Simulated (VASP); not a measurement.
**Ru: relaxation of cell and atoms with PBEsol**

Ru:

```
CELL_PARAMETERS angstrom
0.00000 2.06956 2.06956
2.06956 0.00000 2.06956
2.06956 2.06956 0.00000
ATOMIC_POSITIONS crystal
Ru 0.87500 0.87500 0.87500
Ru 0.12500 0.12500 0.12500
```

This isn't the form of Ru at room conditions, which is hcp.

```
Program                : VASP 6.6.1
Task                   : relaxation of cell and atoms
Functional             : PBEsol
Potentials or basis    : VASP PAW PBE potentials, release 64 (Ru_pv)
Cutoff                 : 600 eV
k mesh                 : 15 × 15 × 15
Occupations            : fermi-dirac, width 0.1 eV
Spin                   : no spin polarisation
Target pressure        : 520 GPa
Dipole correction      : no
Further INCAR settings : ALGO = Normal; EDIFF = 1e-06; IBRION = 2; EDIFFG = -0.005; NSW = 60; ISIF = 3
```

```
Relaxed volume                                             : 10.12 Å³/atom
Relaxed cell                                               : a = 3.059 Å, b = 3.059 Å, c = 3.059 Å, α = 60.00°, β = 60.00°, γ = 60.00°
Space group after relaxing (to 0.1 Å)                      : Fd-3m (No. 227)
Energy change on relaxing (the run minimises the enthalpy) : -5014.9 meV/atom
Ionic steps                                                : 13
Pressure after relaxing                                    : 520.1 GPa
Band gap on the k mesh                                     : zero (bands 14 and 15 overlap by 2.04 eV)
```

Step by step:
```csv
step,energy change (eV),largest force (eV/Å),pressure (GPa),volume (Å³)
1,0.0000,0.0000,779.90,17.73
2,-19.5405,0.0000,-39.54,86.13
3,-12.7821,0.0000,447.59,21.15
4,-10.1035,0.0000,518.04,20.26
5,-9.9322,0.0000,522.50,20.20
6,-9.9456,0.0000,522.22,20.21
7,-9.9857,0.0000,521.26,20.22
8,-9.9862,0.0000,521.17,20.22
9,-9.9876,0.0000,521.15,20.22
10,-9.9904,0.0000,521.10,20.22
11,-9.9960,0.0000,520.89,20.22
12,-10.0073,0.0000,520.60,20.23
13,-10.0298,0.0000,520.06,20.23
```

Final structure:
```
Ru
1.0
     0.00000    2.16278    2.16278
     2.16278    0.00000    2.16278
     2.16278    2.16278    0.00000
Ru
2
Cartesian
  3.7849 3.7849 3.7849
  0.5407 0.5407 0.5407
```

Levels at points of the mesh, in eV from the Fermi level:
| k point | band 10 | band 11 | band 12 | band 13 | band 14 | band 15 | band 16 | band 17 | band 18 |
| --- | --- | --- | --- | --- | --- | --- | --- | --- | --- |
| (0.00, 0.00, 0.00) | -6.05 | -6.05 | -6.05 | -0.38 | -0.38 | -0.38 | 5.19 | 5.19 | 10.56 |

It took 3.3 min on 1 thread of AMD EPYC 9R14 (Zen 4) (shared host), peak memory 0.14 GiB.

Caveat: the cell is relaxed towards a set pressure, so the run minimises the enthalpy, not the energy; atoms lie so close that the PAW spheres overlap strongly, which falsifies energies and pressures; the PAW data sets were made with another functional, which shifts forces and pressure a little.
